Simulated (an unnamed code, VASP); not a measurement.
**AlN: VASP beside the unnamed code**

File INCAR:

```
ALGO = Normal ; EDIFF = 1E-7
ENCUT = 520 ; GGA = PS
ISIF = 2 ; ISMEAR = 0
LASPH = True ; LCHARG = True
LELF = True ; LREAL = False
LVHAR = True ; LWAVE = False
NBANDS = 26 ; NELM = 100
PREC = Accurate ; SIGMA = 0.05
```

File KPOINTS:

```
k-points
0
Gamma
  8 8 8
```

File POSCAR:

```
AlN
1.0
   -3.1135599857      0.0000000000      0.0000000000
    0.0000000000      5.3928440876      0.0000000000
    1.5567799928     -2.6964220438     -4.9833504711
Al N
4 4
Direct
    1.0275072073      0.3349846150      0.9984874806
    0.5275072073      0.8349846150      0.9984874806
    0.2209802733      0.9135028657      0.4984874806
    0.7209802733      0.4135028657      0.4984874806
    0.7830073309      0.1467827695      0.6165147447
    0.2830073309      0.6467827695      0.6165147447
    0.0835074138      0.7197319752      0.1165147447
    0.5835074138      0.2197319752      0.1165147447
```

Input for the unnamed code:

```yaml
crystal:
  lattice:
    - [-3.1135599857, 0.0, 0.0]
    - [0.0, 5.3928440876, 0.0]
    - [1.5567799928, -2.6964220438, -4.9833504711]
  atoms:
    - { symbol: Al, position: [1.0275072073, 0.334984615, 0.9984874806] }
    - { symbol: Al, position: [0.5275072073, 0.834984615, 0.9984874806] }
    - { symbol: Al, position: [0.2209802733, 0.9135028657, 0.4984874806] }
    - { symbol: Al, position: [0.7209802733, 0.4135028657, 0.4984874806] }
    - { symbol: "N", position: [0.7830073309, 0.1467827695, 0.6165147447] }
    - { symbol: "N", position: [0.2830073309, 0.6467827695, 0.6165147447] }
    - { symbol: "N", position: [0.0835074138, 0.7197319752, 0.1165147447] }
    - { symbol: "N", position: [0.5835074138, 0.2197319752, 0.1165147447] }
basis:
  ecutwfc: 520.0
kpoints:
  mp_grid: { grid: [8, 8, 8] }
hamiltonian:
  xc: pbesol
  pseudopotentials: { kind: paw, paw: { folder: soft_1 } }
scf:
  occupations: { method: gaussian, width: 0.05 }
output:
  forces: true
  stress: true
  eigenvalues: true
```

Change from the starting cell: mode 4 frozen in at -0.088 Å and mode 15 at +0.028 Å (largest displacements).

Alike in both runs: task single point; functional PBEsol; k mesh 8 × 8 × 8; occupations gaussian, width 0.05 eV; no spin polarisation.

|  | VASP | unnamed code |
| --- | --- | --- |
| version | VASP 6.6.1 | unnamed code |
| potentials or method | VASP PAW PBE potentials, release 64 (Al, N) | scalar-relativistic, plane waves, PAW |
| plane-wave cutoff (eV) | 520 | 520 |
| valence electrons in the cell | 32 | 32 |

```csv
,VASP,unnamed code,unnamed code less VASP
gap on the k mesh at the Fermi level (eV),4.02,4.00,-0.015
least direct gap on the mesh (eV),4.02,4.00,-0.015
pressure (GPa),0.1,0.0,-0.02
"traceless stress, the component that is largest in VASP (GPa)",-3.73,-3.69,+0.043
rms of the force components (eV/Å),0.412,0.409,-0.0032
```

VASP's potentials were made for PBE, not for PBEsol, and the unnamed code warns of the same on its side. Atom by atom the forces differ by 0.003 eV/Å (rms over components).

How long it took:

- unnamed code: 15 s of wall time on 2 threads of an Arm Neoverse V1, started by `dft run input.yaml --threads 2 --pin off --max-ram 4096MiB --backend cpu --events-out ev --progress --plain --runs-dir out`.

Each time is that of a single run on a host shared with other jobs, which can slow it. A run may also have computed things that aren't shown. The unnamed code was a development build.
